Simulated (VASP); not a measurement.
Wanted: the native input for a VASP 6.6.1 run.

* Task: relaxation of cell and atoms
* Functional: LDA
* Potentials or basis: VASP PAW LDA potentials, release 64 (C)
* Cutoff: 600 eV
* k mesh: 18 × 18 × 6
* Occupations: gaussian, width 0.1 eV
* Spin: no spin polarisation
* Target pressure: 2 GPa
* Dipole correction: no
* Further INCAR settings: ALGO = Normal; EDIFF = 1e-06; IBRION = 2; EDIFFG = -0.008; NSW = 70; ISIF = 3

The structure of C lies in POSCAR:

```
C
1.0
    2.4290976738      0.0000000000      0.0000000000
   -1.2145488369      2.1036602938      0.0000000000
    0.0000000000      0.0000000000      8.4710681407
C
2
Direct
    0.3333333333      0.6666666667      0.0000000000
    0.6666666667      0.3333333333      0.0000000000
```

These files were run (other wordings do the same):

INCAR

```
SYSTEM = C
PREC = Accurate ; ENCUT = 600
EDIFF = 1E-6 ; ISMEAR = 0
SIGMA = 0.1 ; LREAL = .FALSE.
LASPH = .TRUE. ; NELM = 100
ALGO = Normal ; ISIF = 3
LWAVE = .FALSE. ; LCHARG = .FALSE.
IBRION = 2 ; NSW = 70
EDIFFG = -0.008 ; PSTRESS = 20.0
```

KPOINTS

```
Automatic mesh
0
G
  18 18 6
  0 0 0
```

Potentials or basis: VASP PAW LDA potentials, release 64 (C).

Command:

```sh
$ cat potpaw_LDA.64/C/POTCAR > POTCAR
$ mpirun -np 1 vasp_std > vasp.out
```

Results of the run:

```
Relaxed volume                                             : 8.74 Å³/atom
Relaxed cell                                               : a = 2.441 Å, b = 2.441 Å, c = 3.385 Å, α = 90.00°, β = 90.00°, γ = 120.00°
Space group after relaxing (to 0.1 Å)                      : P6/mmm (No. 191)
Energy change on relaxing (the run minimises the enthalpy) : -23.6 meV/atom
Ionic steps                                                : 17
Band gap on the k mesh                                     : zero (bands 4 and 5 overlap by 1.31 eV)
```

Caveat: the cell is relaxed towards a set pressure, so the run minimises the enthalpy, not the energy; the volume moved by over 15 % at a fixed basis, so the end points are rough; there is no dipole correction, which matters where the two faces differ; the relaxation moved the vacuum too, so the length across it says nothing of the material.

Run time: 15 min on 1 thread of Intel Xeon 8259CL (shared host), peak memory 0.18 GiB.
